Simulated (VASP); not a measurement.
Write the native input for VASP 6.6.1 that does the following.

```yaml
Task: single point
Functional: PBE
Potentials_or_basis: VASP PAW PBE potentials, release 64 (Zr_sv)
Cutoff: 500 eV
k_mesh: 8 × 8 × 8
Occupations: fermi-dirac, width 0.05 eV
Spin: non-collinear spin, zero start, spin-orbit coupling
Starting_moments: "[[0.0, 0.0, 0.0]] μB"
Dipole_correction: no
Further_INCAR_settings: ALGO = Normal; EDIFF = 1e-06; NBANDS = 23
```

The structure of Zr lies in POSCAR:

```
Zr
1.0
   -1.8100000000      1.8100000000      1.8100000000
    1.8100000000     -1.8100000000      1.8100000000
    1.8100000000      1.8100000000     -1.8100000000
Zr
1
Direct
    0.0000000000      0.0000000000      0.0000000000
```

This isn't the form of Zr at room conditions, which is hcp.

The input as run:

INCAR

```
SYSTEM = Zr
ALGO = Normal ; EDIFF = 1E-6
ENCUT = 500 ; GGA = PE
GGA_COMPAT = .FALSE. ; ISIF = 2
ISMEAR = -1 ; LASPH = .TRUE.
LCHARG = .TRUE. ; LMAXMIX = 4
LNONCOLLINEAR = .TRUE. ; LORBIT = 11
LORBMOM = .TRUE. ; LREAL = .FALSE.
LSORBIT = .TRUE. ; LVHAR = .TRUE.
LWAVE = .FALSE. ; MAGMOM = 0 0 0
NBANDS = 23 ; NELM = 200
PREC = Accurate ; SIGMA = 0.05
```

KPOINTS

```
k-points
0
G
  8 8 8
  0 0 0
```

Potentials or basis: VASP PAW PBE potentials, release 64 (Zr_sv).

Command:

```bash
$ cat potpaw_PBE.64/Zr_sv/POTCAR > POTCAR
$ mpirun -np 1 vasp_ncl > vasp.out
```

It gave:

```
Pressure                                              : -2.7 GPa
Net moment                                            : 0.00 μB per cell
Valence electrons inside the program's atomic spheres : Zr 9.82
```

It took 25 s on 1 thread of AMD EPYC 7R13 Processor (Zen 3), on a shared host, peak memory 0.17 GiB.
